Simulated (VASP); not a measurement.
# BaTiO3 (Cm) in VASP: single point with PBE+U

Aim: the single point of BaTiO3 with PBE+U.

All numbers are computed with VASP 6.6.1; they aren't measurements. Logs are shortened: lines on timing, memory, paths and dates and some standing lists are left out, and cuts for length are marked.

## 1. The cell of the first run

The structure is monoclinic, space group Cm (No. 8). Conventional cell: a = 5.772 Å, b = 5.747 Å, c = 4.008 Å, α = 90.00°, β = 90.00°, γ = 90.00°. Within 3.7 Å of Ba (site symmetry m) lie 12 O at 2.78 to 2.99 Å and 8 Ti at 3.46 to 3.57 Å. Ti (site symmetry m) has 6 O at 1.89 to 2.19 Å within 2.5 Å. Within 2.5 Å of O (site symmetry m) lie 2 Ti at 1.91 to 2.11 Å. O (site symmetry 1) has 2 Ti at 1.89 to 2.19 Å within 2.5 Å.

## 2. Single point, PBE+U (atom 3 (O) moved -0.100 Å towards its neighbour atom 2 (Ti) at 2.011 Å)

The input, INCAR:

```
PREC = Accurate
ENCUT = 520
EDIFF = 1E-6
ISMEAR = 0
SIGMA = 0.05
LREAL = F
LASPH = T
NELM = 150
ALGO = Normal
ISIF = 2
LWAVE = F
LCHARG = F
LMAXMIX = 4
LDAU = T
LDAUTYPE = 2
LDAUL = -1 2 -1
LDAUU = 0 4 0
LDAUJ = 0 0 0
LDAUPRINT = 1
GGA = PE
NBANDS = 28
```

The input, KPOINTS:

```
regular mesh
0
Gamma
  6 6 6
```

The input, POSCAR:

```
BaTiO3
1.0
    4.0082194746      0.0000000000      0.0000000000
    0.0000000000      2.8732814721      2.8859183788
    0.0000000000     -2.8732814721      2.8859183788
Ba Ti O
1 1 3
Direct
    0.0000000000      0.0080771845      0.0080771845
    0.5000000000      0.5197092871      0.5197092871
    0.0248675349      0.4902301565      0.4902301565
    0.5000000000      0.4938075372      0.9829991522
    0.5000000000      0.9829991522      0.4938075372
```

Potentials or basis: VASP PAW PBE potentials, release 64 (Ba_sv, Ti_sv, O).

Started as:

```
> cat potpaw_PBE.64/Ba_sv/POTCAR potpaw_PBE.64/Ti_sv/POTCAR potpaw_PBE.64/O/POTCAR > POTCAR
> mpirun -np 1 vasp_std > vasp.out
```

OUTCAR:

```text
PREC = Accurate
   ENCUT = 520
   EDIFF = 1E-6
   ISMEAR = 0
   LREAL = F
   LASPH = T
   NELM = 150
   ISIF = 2
   GGA = PE

 ion  position               nearest neighbor table
   1  0.000  0.008  0.008-   3 2.78   4 2.82   5 2.82   4 2.82   5 2.82   3 2.88   3 2.88   5 2.90
                             4 2.90   5 2.90   4 2.90   3 2.99   2 3.46   2 3.46   2 3.50   2 3.50
   2  0.500  0.520  0.520-   4 1.89   5 1.89   3 1.91   3 2.11   4 2.19   5 2.19   1 3.46   1 3.46
                             1 3.50   1 3.50   1 3.50   1 3.50   1 3.57   1 3.57
   3  0.025  0.490  0.490-   2 1.91   2 2.11   1 2.78   1 2.88   1 2.88   1 2.99
   4  0.500  0.494  0.983-   2 1.89   2 2.19   1 2.82   1 2.82   1 2.90   1 2.90
   5  0.500  0.983  0.494-   2 1.89   2 2.19   1 2.82   1 2.82   1 2.90   1 2.90

  LATTYP: Found a base centered orthorhombic cell.
 ALAT       =     5.7465629442
 B/A-ratio  =     1.0043980748
 C/A-ratio  =     0.6974985767

  Lattice vectors:

 A1 = (   0.0000000000,   2.8732814721,  -2.8859183788)
 A2 = (   0.0000000000,   2.8732814721,   2.8859183788)
 A3 = (   4.0082194746,   0.0000000000,   0.0000000000)

Analysis of symmetry for initial positions (statically):
=====================================================================
 Subroutine PRICEL returns:
 Original cell was already a primitive cell.

 Routine SETGRP: Setting up the symmetry group for a
 base centered orthorhombic supercell.

 Subroutine GETGRP returns: Found  2 space group operations
 (whereof  2 operations were pure point group operations)
 out of a pool of  8 trial point group operations.

The static configuration has the point symmetry C_1h.

Analysis of symmetry for dynamics (positions and initial velocities):
=====================================================================
 Subroutine PRICEL returns:
 Original cell was already a primitive cell.

 Routine SETGRP: Setting up the symmetry group for a
 base centered orthorhombic supercell.

 Subroutine GETGRP returns: Found  2 space group operations
 (whereof  2 operations were pure point group operations)
 out of a pool of  8 trial point group operations.

[... 164 lines left out ...]
  0.0027  0.2419  0.0000  0.0000  0.0000
  0.0000  0.0000  0.1376 -0.0029 -0.0517
  0.0000  0.0000 -0.0029  0.1092  0.0062
  0.0000  0.0000 -0.0517  0.0062  0.2155

 occupancies and eigenvectors

  o =  0.1088  v =  0.0000  0.0000  0.0229 -0.9974  0.0689  0.0000  0.0000  0.0000  0.0000  0.0000      0.0000  0.0000  0.0000  0.0000  0.0000  0.0000  0.0000  0.0000  0.0000  0.0000
  o =  0.1088  v =  0.0000  0.0000  0.0000  0.0000  0.0000  0.0000  0.0000  0.0229 -0.9974  0.0689      0.0000  0.0000  0.0000  0.0000  0.0000  0.0000  0.0000  0.0000  0.0000  0.0000
  o =  0.1101  v =  0.0000  0.0000  0.0000  0.0000  0.0000 -0.9998  0.0205  0.0000  0.0000  0.0000      0.0000  0.0000  0.0000  0.0000  0.0000  0.0000  0.0000  0.0000  0.0000  0.0000
  o =  0.1101  v = -0.9998  0.0205  0.0000  0.0000  0.0000  0.0000  0.0000  0.0000  0.0000  0.0000      0.0000  0.0000  0.0000  0.0000  0.0000  0.0000  0.0000  0.0000  0.0000  0.0000
  o =  0.1118  v =  0.0000  0.0000  0.0000  0.0000  0.0000  0.0000  0.0000  0.8948  0.0511  0.4435      0.0000  0.0000  0.0000  0.0000  0.0000  0.0000  0.0000  0.0000  0.0000  0.0000
  o =  0.1118  v =  0.0000  0.0000  0.8948  0.0511  0.4435  0.0000  0.0000  0.0000  0.0000  0.0000      0.0000  0.0000  0.0000  0.0000  0.0000  0.0000  0.0000  0.0000  0.0000  0.0000
  o =  0.2417  v =  0.0000  0.0000 -0.4458  0.0515  0.8936  0.0000  0.0000  0.0000  0.0000  0.0000      0.0000  0.0000  0.0000  0.0000  0.0000  0.0000  0.0000  0.0000  0.0000  0.0000
  o =  0.2417  v =  0.0000  0.0000  0.0000  0.0000  0.0000  0.0000  0.0000 -0.4458  0.0515  0.8936      0.0000  0.0000  0.0000  0.0000  0.0000  0.0000  0.0000  0.0000  0.0000  0.0000
  o =  0.2419  v =  0.0205  0.9998  0.0000  0.0000  0.0000  0.0000  0.0000  0.0000  0.0000  0.0000      0.0000  0.0000  0.0000  0.0000  0.0000  0.0000  0.0000  0.0000  0.0000  0.0000
  o =  0.2419  v =  0.0000  0.0000  0.0000  0.0000  0.0000  0.0205  0.9998  0.0000  0.0000  0.0000      0.0000  0.0000  0.0000  0.0000  0.0000  0.0000  0.0000  0.0000  0.0000  0.0000

 number of electron      40.0000002 magnetization

 Free energy of the ion-electron system (eV)
  ---------------------------------------------------
  ext. energy  EPLUGINS =         0.00000000
  ---------------------------------------------------
  free energy    TOTEN  =       -37.25887907 eV

  energy without entropy =      -37.25887907  energy(sigma->0) =      -37.25887907

 E-fermi :   4.0870     XC(G=0): -11.0599

 val. band max:        3.6821394623   @ k =   0.5000   0.5000   0.5000
 cond. band min:       6.2639359697   @ k =   0.0000   0.0000   0.0000
 fundamental gap:      2.5817965074
 Fermi energy:         4.0870318691

 k-point     1 :       0.0000    0.0000    0.0000
  band No.  band energies     occupation
      1     -53.8909      2.00000
      2     -30.0865      2.00000
      3     -30.0758      2.00000
      4     -30.0614      2.00000
      5     -21.2552      2.00000
      6     -13.1699      2.00000
[... 733 lines left out ...]
     27      10.9772      0.00000
     28      11.9184      0.00000

 [... further k-points ...]

------------------------ aborting loop because EDIFF is reached ----------------------------------------

  FORCE on cell =-STRESS in cart. coord.  units (eV):
  Direction    XX          YY          ZZ          XY          YZ          ZX
  --------------------------------------------------------------------------------------
  -------------------------------------------------------------------------------------
  Total        2.0043238      1.7021157      1.5568910      0.0000000      0.0000000      0.0942412
  in kB       48.3097461     41.0256952     37.5253789      0.0000000      0.0000000      2.2714739
  external PRESSURE =      42.2869401 kB  Pullay stress =       0.0000000 kB

 VOLUME and BASIS-vectors are now :
 -----------------------------------------------------------------------------
  energy-cutoff  :      520.00
  volume of cell :       66.47
      direct lattice vectors                 reciprocal lattice vectors
     4.008219475  0.000000000  0.000000000     0.249487336  0.000000000  0.000000000
     0.000000000  2.873281472  2.885918379     0.000000000  0.174017062  0.173255073
     0.000000000 -2.873281472  2.885918379     0.000000000 -0.174017062  0.173255073

 POSITION                                       TOTAL-FORCE (eV/Angst)
 -----------------------------------------------------------------------------------
      0.00000      0.00000      0.04662         0.116845     -0.000000     -0.049345
      2.00411      0.00000      2.99968         0.107263     -0.000000     -0.615948
      0.09967      0.00000      2.82953        -1.020002     -0.000000      0.026848
      2.00411     -1.40559      4.26194         0.397947     -0.315471      0.319223
      2.00411      1.40559      4.26194         0.397947      0.315471      0.319223
 -----------------------------------------------------------------------------------
    total drift:                                0.000235     -0.000000     -0.000491

  FREE ENERGIE OF THE ION-ELECTRON SYSTEM (eV)
  ---------------------------------------------------
  free  energy   TOTEN  =       -37.2588790705 eV

  energy  without entropy=      -37.2588790705  energy(sigma->0) =      -37.25887907
```

stdout:

```text
POSCAR found type information on POSCAR BaTiO
 POSCAR found :  3 types and       5 ions
 scaLAPACK will be used
 LDA part: xc-table for (Slater+PW92), standard interpolation
 POSCAR, INCAR and KPOINTS ok, starting setup
 FFT: planning ... GRIDC
 FFT: planning ... GRID_SOFT
 FFT: planning ... GRID
 WAVECAR not read
 entering main loop
```

It took 62 s on 1 thread of Intel Xeon 6975P-C (Granite Rapids), shared host; peak memory 0.26 GiB.

What came out:

```yaml
Free_energy: -37.2589 eV
Pressure: 4.2 GPa
Largest_force: 1.020 eV/Å
Band_gap_on_the_k_mesh: 2.58 eV (least direct gap 3.02 eV)
```

Forces on the atoms (eV/Å):
```
Ba   0.117  0.000 -0.049
Ti   0.107  0.000 -0.616
O   -1.020  0.000  0.027
O    0.398 -0.315  0.319
O    0.398  0.315  0.319
```

Eigenvalues of the final occupation matrices:
```csv
site,spin,trace,eigenvalues
site 2 d,1,0.81,0.11 0.11 0.11 0.24 0.24
site 2 d,2,0.81,0.11 0.11 0.11 0.24 0.24
```

Caveat: the cell differs from its parent crystal (atom 3 (O) moved -0.100 Å towards its neighbour atom 2 (Ti) at 2.011 Å); the cell stands under pressure; spin-orbit coupling is left out, which moves the levels of the heavy elements; forces of over 1 eV/Å act on the atoms, so gaps and moduli don't describe the material at rest.
